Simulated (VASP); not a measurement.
# Sb (R-3m) in VASP: single point with PBEsol

Aim: the single point of Sb with PBEsol.

Program: VASP 6.6.1. These are calculated values, not measurements. Logs are shortened: lines on timing, memory, paths and dates and some standing lists are left out, and cuts for length are marked.

## 1. The cell of the first run

Symmetry: R-3m, No. 166, trigonal system. Conventional cell: a = 4.317 Å, b = 4.317 Å, c = 11.091 Å, α = 90.00°, β = 90.00°, γ = 120.00°. Sb (site symmetry 3m) has 6 Sb at 2.92 to 3.30 Å within 3.9 Å.

## 2. Single point, PBEsol

Contents of INCAR:

```
ALGO = Normal
EDIFF = 1E-7
ENCUT = 520
GGA = PS
ISIF = 2
ISMEAR = -1
LASPH = T
LCHARG = F
LREAL = F
LWAVE = F
NBANDS = 12
NELM = 60
PREC = Accurate
SIGMA = 0.1
```

Contents of KPOINTS:

```
k-points
0
Gamma
  15 15 15
```

Contents of POSCAR:

```
Sb
1.0
    2.1586665081      1.2463066896      3.6970032306
   -2.1586665081      1.2463066896      3.6970032306
    0.0000000000     -2.4926133791      3.6970032306
Sb
2
Direct
    0.2355850930      0.2355850930      0.2355850930
    0.7644149070      0.7644149070      0.7644149070
```

Potentials or basis: VASP PAW PBE potentials, release 64 (Sb).

Command:

```console
$ cat potpaw_PBE.64/Sb/POTCAR > POTCAR
$ mpirun -np 1 vasp_std > vasp.out
```

OUTCAR:

```text
EDIFF = 1E-7
   ENCUT = 520
   GGA = PS
   ISIF = 2
   ISMEAR = -1
   LASPH = T
   LREAL = F
   NELM = 60
   PREC = Accurate

 ion  position               nearest neighbor table
   1  0.236  0.236  0.236-   2 2.92   2 2.92   2 2.92   2 3.30   2 3.30   2 3.30
   2  0.764  0.764  0.764-   1 2.92   1 2.92   1 2.92   1 3.30   1 3.30   1 3.30

  LATTYP: Found a trigonal (rhomboedric) cell.
 ALAT       =     4.4588063812
 COS(alpha) =     0.5312256130

  Lattice vectors:

 A1 = (   2.1586665081,   1.2463066896,   3.6970032306)
 A2 = (  -2.1586665081,   1.2463066896,   3.6970032306)
 A3 = (   0.0000000000,  -2.4926133791,   3.6970032306)

Analysis of symmetry for initial positions (statically):
=====================================================================
 Subroutine PRICEL returns:
 Original cell was already a primitive cell.

 Routine SETGRP: Setting up the symmetry group for a
 trigonal (rhombohedral) supercell.

 Subroutine GETGRP returns: Found 12 space group operations
 (whereof 12 operations were pure point group operations)
 out of a pool of 12 trial point group operations.

The static configuration has the point symmetry D_3d.

Analysis of symmetry for dynamics (positions and initial velocities):
=====================================================================
 Subroutine PRICEL returns:
 Original cell was already a primitive cell.

 Routine SETGRP: Setting up the symmetry group for a
 trigonal (rhombohedral) supercell.

 Subroutine GETGRP returns: Found 12 space group operations
 (whereof 12 operations were pure point group operations)
 out of a pool of 12 trial point group operations.

The dynamic configuration has the point symmetry D_3d.

 Subroutine INISYM returns: Found 12 space group operations
 (whereof 12 operations are pure point group operations),
 and found     1 'primitive' translations

----------------------------------------------------------------------------------------

                                     Primitive cell

  volume of cell :      59.6776

  direct lattice vectors                    reciprocal lattice vectors
     2.158666508  1.246306690  3.697003231     0.231624477  0.133728454  0.090163117
    -2.158666508  1.246306690  3.697003231    -0.231624477  0.133728454  0.090163117
     0.000000000 -2.492613379  3.697003231     0.000000000 -0.267456908  0.090163117

  length of vectors
     4.458806381  4.458806381  4.458806381     0.282245611  0.282245611  0.282245611

  position of ions in fractional coordinates (direct lattice)
     0.235585093  0.235585093  0.235585093
     0.764414907  0.764414907  0.764414907

  ion indices of the primitive-cell ions
   primitive index   ion index
                 1           1
                 2           2

----------------------------------------------------------------------------------------

 KPOINTS: k-points

Automatic generation of k-mesh.
 Grid dimensions read from file:
 generate k-points for:   15   15   15

 Generating k-lattice:

  Cartesian coordinates                     Fractional coordinates (reciprocal lattice)
     0.015441632  0.008915230  0.006010874     0.066666667 -0.000000000  0.000000000
    -0.015441632  0.008915230  0.006010874    -0.000000000  0.066666667  0.000000000
     0.000000000 -0.017830461  0.006010874    -0.000000000 -0.000000000  0.066666667

  Length of vectors
     0.018816374  0.018816374  0.018816374

  Shift w.r.t. Gamma in fractional coordinates (k-lattice)
     0.000000000  0.000000000  0.000000000

 Subroutine IBZKPT returns following result:
 ===========================================

 Found    344 irreducible k-points:

 Following reciprocal coordinates:
            Coordinates               Weight
  0.000000  0.000000  0.000000      1.000000
  0.066667  0.000000  0.000000      6.000000
  0.133333  0.000000  0.000000      6.000000
  0.200000  0.000000  0.000000      6.000000
  0.266667  0.000000  0.000000      6.000000
  0.333333  0.000000  0.000000      6.000000
[... 16 lines left out ...]
  0.133333  0.133333  0.000000      6.000000
  0.200000  0.133333  0.000000     12.000000
 [... further k-points ...]
   k-points           NKPTS =    344   k-points in BZ     NKDIM =    344   number of bands    NBANDS=     12
   number of dos      NEDOS =    301   number of ions     NIONS =      2
   total plane-waves  NPLWV =  46656
   dimension x,y,z NGX =    36 NGY =   36 NGZ =   36
   dimension x,y,z NGXF=    72 NGYF=   72 NGZF=   72
   ions per type =               2
   NGX,Y,Z   is equivalent  to a cutoff of  13.42, 13.42, 13.42 a.u.
   NGXF,Y,Z  is equivalent  to a cutoff of  26.85, 26.85, 26.85 a.u.
 SYSTEM =  unknown system
   PREC   = accura    normal or accurate (medium, high low for compatibility)
   ISTART =      0    job   : 0-new  1-cont  2-samecut
   ICHARG =      2    charge: 1-file 2-atom 10-const
   ISPIN  =      1    spin polarized calculation?
   LNONCOLLINEAR =      F non collinear calculations
   LSORBIT =      F    spin-orbit coupling
   LASPH  =      T    aspherical Exc in radial PAW
   ENCUT  =  520.0 eV  38.22 Ry    6.18 a.u.   8.29  8.29  8.29*2*pi/ulx,y,z
   NELM   =     60;   NELMIN=  2; NELMDL= -5     # of ELM steps
   EDIFF  = 0.1E-06   stopping-criterion for ELM
   LREAL  =      F    real-space projection
   EDIFFG = 0.1E-05   stopping-criterion for IOM
   NSW    =      0    number of steps for IOM
   IBRION =     -1    ionic relax: 0-MD 1-quasi-New 2-CG
   NFREE  =      0    steps in history (QN), initial steepest desc. (CG)
   ISIF   =      2    stress and relaxation
   ISYM   =      2    0-nonsym 1-usesym 2-fastsym
   POTIM  = 0.5000    time-step for ionic-motion
   TEBEG  =    0.0;   TEEND  =   0.0 temperature during run
   PSTRESS=    0.0 pullay stress
   NELECT =      10.0000    total number of electrons
   NUPDOWN=      -1.0000    fix difference up-down
   EMIN   =  10.00;   EMAX   =-10.00  energy-range for DOS
   EFERMI =   0.00;   METHOD = LEGACY
   ISMEAR =    -1;   SIGMA  =   0.10  broadening in eV -4-tet -1-fermi 0-gaus
   EFERMI_NEDOS =   21; number of points for ismear=-14 and -15
   IALGO  =     38    algorithm
   IMIX   =      4    mixing-type and parameters
     AMIX     =   0.40;   BMIX     =  1.00
     AMIX_MAG =   1.60;   BMIX_MAG =  1.00
  volume/ion in A,a.u.               =      29.84       201.36
  Fermi-wavevector in a.u.,A,eV,Ry     =   0.902549  1.705571 11.083243  0.814595
  Thomas-Fermi vector in A             =   2.025766
   LORBIT       =      0    0 simple, 1 ext, 2 COOP (PROOUT), +10 PAW based schemes
   GGA     = PS    functional components
   LHFCALC =     F    Hartree Fock is set to
   AEXX    =    0.0000 exact exchange contribution
   IVDW    =     0    specifies the selected vdW correction
   LEPSILON=     F    determine dielectric tensor
   LRPA    =     F    only Hartree local field effects (RPA)
 non-spin polarized calculation
  energy-cutoff  :      520.00
  volume of cell :       59.68
 maximum number of plane-waves:      1620
 NGX is ok and might be reduce to    36

 number of electron      10.0000000 magnetization

 Free energy of the ion-electron system (eV)
  ---------------------------------------------------
  ext. energy  EPLUGINS =         0.00000000
  ---------------------------------------------------
  free energy    TOTEN  =        -9.11950192 eV

  energy without entropy =       -9.10735589  energy(sigma->0) =       -9.11342890

 E-fermi :   7.1861     XC(G=0):  -9.7242

 val. band max:        7.1548276610   @ k =   0.4000   0.0667   0.0667
 cond. band min:       7.2427917217   @ k =  -0.4667   0.4667   0.4000
 fundamental gap:      0.0879640607
 Fermi energy:         7.1860739147

 k-point     1 :       0.0000    0.0000    0.0000
  band No.  band energies     occupation
      1      -5.5073      2.00000
      2       2.5322      2.00000
      3       5.2614      2.00000
      4       5.4452      2.00000
      5       5.4452      2.00000
      6       9.5283      0.00000
      7      10.0498      0.00000
      8      10.0498      0.00000
      9      12.2107      0.00000
     10      12.2107      0.00000
     11      12.3592      0.00000
     12      13.7424      0.00000

 k-point     2 :       0.0667    0.0000    0.0000
  band No.  band energies     occupation
      1      -5.4578      2.00000
      2       2.2844      2.00000
      3       5.2828      2.00000
      4       5.4377      2.00000
      5       5.5571      2.00000
      6       9.4832      0.00000
      7       9.9016      0.00000
      8       9.9084      0.00000
      9      11.9825      0.00000
     10      12.2193      0.00000
     11      12.2499      0.00000
     12      14.1427      0.00000

 k-point     3 :       0.1333    0.0000    0.0000
  band No.  band energies     occupation
      1      -5.3099      2.00000
      2       1.6732      2.00000
      3       5.2986      2.00000
      4       5.4200      2.00000
      5       5.8242      2.00000
      6       9.2834      0.00000
      7       9.5268      0.00000
      8       9.5289      0.00000
      9      11.7350      0.00000
     10      12.2199      0.00000
     11      12.3801      0.00000
     12      14.9946      0.00000
[... 286 lines left out ...]
 k-point    23 :       0.1333    0.1333    0.0000
  band No.  band energies     occupation
      1      -5.2542      2.00000
      2       1.6027      2.00000
      3       4.8185      2.00000
      4       5.0077      2.00000
      5       6.7280      1.97971
      6       8.1152      0.00018
      7       9.7581      0.00000
      8      10.3962      0.00000
      9      11.5447      0.00000
     10      12.6950      0.00000
     11      12.9682      0.00000
     12      14.3752      0.00000

 k-point    24 :       0.2000    0.1333    0.0000
  band No.  band energies     occupation
      1      -5.0804      2.00000
      2       1.1520      2.00000
      3       4.6262      2.00000
      4       4.8766      2.00000
      5       6.7979      1.95962
      6       7.9037      0.00153
      7       9.7482      0.00000
      8      10.3723      0.00000
      9      11.3253      0.00000
     10      13.0772      0.00000
     11      13.3503      0.00000
     12      14.7646      0.00000

 [... further k-points ...]

------------------------ aborting loop because EDIFF is reached ----------------------------------------

  FORCE on cell =-STRESS in cart. coord.  units (eV):
  Direction    XX          YY          ZZ          XY          YZ          ZX
  --------------------------------------------------------------------------------------
  -------------------------------------------------------------------------------------
  Total        0.0819997      0.0819997      0.0332123      0.0000000      0.0000000      0.0000000
  in kB        2.2014617      2.2014617      0.8916567      0.0000000      0.0000000      0.0000000
  external PRESSURE =       1.7648600 kB  Pullay stress =       0.0000000 kB

 VOLUME and BASIS-vectors are now :
 -----------------------------------------------------------------------------
  energy-cutoff  :      520.00
  volume of cell :       59.68
      direct lattice vectors                 reciprocal lattice vectors
     2.158666508  1.246306690  3.697003231     0.231624477  0.133728454  0.090163117
    -2.158666508  1.246306690  3.697003231    -0.231624477  0.133728454  0.090163117
     0.000000000 -2.492613379  3.697003231     0.000000000 -0.267456908  0.090163117

 POSITION                                       TOTAL-FORCE (eV/Angst)
 -----------------------------------------------------------------------------------
      0.00000      0.00000      2.61288         0.000000      0.000000      0.084618
      0.00000      0.00000      8.47813         0.000000     -0.000000     -0.084618
 -----------------------------------------------------------------------------------
    total drift:                                0.000000      0.000000      0.000000

  FREE ENERGIE OF THE ION-ELECTRON SYSTEM (eV)
  ---------------------------------------------------
  free  energy   TOTEN  =        -9.1195019168 eV

  energy  without entropy=       -9.1073558856  energy(sigma->0) =       -9.11342890
```

It took 2.5 min on 1 thread of Intel Xeon Platinum 8259CL at 2.50GHz (Skylake/Cascade Lake), shared host; peak memory 0.35 GiB.

Results:

```
Free energy            : -9.1195 eV
Pressure               : 0.2 GPa
Largest force          : 0.085 eV/Å
Band gap on the k mesh : zero (bands 5 and 6 overlap by 0.13 eV)
```

Forces in eV/Å, atoms in the order of the input:
```
Sb   0.000  0.000  0.085
Sb   0.000  0.000 -0.085
```

Stress tensor (GPa, compression positive):
```
0.22 0.00 0.00
0.00 0.22 0.00
0.00 0.00 0.09
```

Caveat: the PAW data sets were made with another functional, which shifts forces and pressure a little; spin-orbit coupling is left out, which moves the levels of the heavy elements.

The gap in the log of VASP goes by the Fermi energy; the results here count the filled bands.